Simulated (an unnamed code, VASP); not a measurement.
## One calculation of GdO, two programs

```
CELL_PARAMETERS angstrom
0.00000 2.70000 2.70000
2.70000 0.00000 2.70000
2.70000 2.70000 0.00000
ATOMIC_POSITIONS crystal
Gd 0.97275 0.01466 0.01049
O 0.75159 0.74571 0.76741
```

Change from the starting cell: atoms moved at random, drawn with an rms of 0.05 Å.

Alike in both runs: task single point; functional PBEsol; k mesh 9 × 9 × 9; occupations fermi-dirac, width 0.05 eV; collinear spin.

|  | VASP | unnamed code |
| --- | --- | --- |
| version | VASP 6.6.1 | unnamed code |
| potentials or method | VASP PAW PBE potentials, release 64 (Gd, O) | unnamed-code PAW |
| plane-wave cutoff (eV) | 800 | 420 |
| valence electrons in the cell | 24 | 24 |

The unnamed code gave:

* gap on the k mesh at the Fermi level (eV): none
* pressure (GPa): -4.2
* traceless stress, the component that is largest in VASP (GPa): 0.59
* rms of the force components (eV/Å): 0.099
* net moment per atom (μB): 3.76
* size of the moment on the site where the two differ most (μB): 6.80

**Question.** Which values does VASP return?

**Answer.** gap on the k mesh at the Fermi level (eV): none; pressure (GPa): -4.0; traceless stress, the component that is largest in VASP (GPa): 0.65; rms of the force components (eV/Å): 0.103; net moment per atom (μB): 3.77; size of the moment on the site where the two differ most (μB): 6.88.

VASP's potentials were made for PBE, not for PBEsol. Site moments also hang on the region over which each program counts them. Atom by atom the forces differ by 0.004 eV/Å (rms over components). A gap of «none» marks a metal or a gap that the smearing closes. With one functional, cell and mesh, what is left measures potentials, basis and numerics.

Spin-orbit coupling is off throughout.

Cost of the runs:

|  | VASP | unnamed code |
| --- | --- | --- |
| wall time | not given | 54 s |
| run on | 4 cores (one MPI rank each) | 2 threads |
| processor | Intel Xeon 6975P-C (Granite Rapids) | Arm Neoverse V2 |
| launch command | `mpirun -np 4 vasp_std > vasp.out` | `dft run input.yaml --threads 2 --pin off --max-ram 5632MiB --backend cpu --events-out ev --progress --plain --runs-dir out` |

Each run was timed once on a shared host, so it is rough. A run may also have computed things that aren't shown. The unnamed code was a development build. These times show the scale of the cost.
